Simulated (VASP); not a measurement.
Set up this calculation in VASP 6.6.1, as the native input.

```
Task                   : single point
Functional             : r2SCAN
Potentials or basis    : VASP PAW PBE potentials, release 64 (K_sv, I)
Cutoff                 : 520 eV
k mesh                 : 6 × 6 × 6
Occupations            : gaussian, width 0.01 eV
Spin                   : no spin polarisation
Dipole correction      : no
Further INCAR settings : ALGO = Normal; EDIFF = 1e-06; NBANDS = 15
```

Crystal: KI.

```
K I
1.0
     3.07681    3.07681    0.00000
    -3.07681    3.07681    0.00000
     0.00000    3.07681    3.07681
K I
1 1
Direct
  0.00000 0.00000 0.00000
  0.50000 0.50000 0.00000
```

The input as run:

POSCAR

```
KI
1.0
    3.0768090979      3.0768090979      0.0000000000
   -3.0768090979      3.0768090979      0.0000000000
    0.0000000000      3.0768090979      3.0768090979
K I
1 1
Direct
    0.0000000000      0.0000000000      0.0000000000
    0.5000000000      0.5000000000      0.0000000000
```

INCAR.step1

```
ALGO = Normal
EDIFF = 1E-4
ENCUT = 520
GGA = PE
ISMEAR = 0
LASPH = T
LCHARG = F
LREAL = F
LWAVE = T
NBANDS = 15
NELM = 60
PREC = Accurate
SIGMA = 0.01
```

INCAR.step2

```
ALGO = Normal
EDIFF = 1E-6
ENCUT = 520
ISIF = 2
ISMEAR = 0
ISTART = 1
LASPH = T
LCHARG = F
LMIXTAU = T
LREAL = F
LWAVE = F
METAGGA = R2SCAN
NBANDS = 15
NELM = 60
PREC = Accurate
SIGMA = 0.01
```

KPOINTS

```
k-points
0
Gamma
  6 6 6
```

Potentials or basis: VASP PAW PBE potentials, release 64 (K_sv, I).

Run with:

```console
$ cat potpaw_PBE.64/K_sv/POTCAR potpaw_PBE.64/I/POTCAR > POTCAR
$ cp INCAR.step1 INCAR
$ mpirun -np 1 vasp_std > vasp.out
$ cp INCAR.step2 INCAR
$ mpirun -np 1 vasp_std > vasp.out
```

It gave:

| Quantity | Value |
| --- | --- |
| Pressure | 15.1 GPa |
| Band gap on the k mesh | 4.21 eV (least direct gap 4.86 eV) |

Caveat: the cell stands under pressure; the PAW data sets were made with another functional, which shifts forces and pressure a little; spin-orbit coupling is left out, which moves the levels of the heavy elements.

It took 36 s on 1 thread of Intel(R) Xeon(R) Platinum 8375C CPU @ 2.90GHz (Ice Lake), with other jobs on the host, peak memory 0.18 GiB.
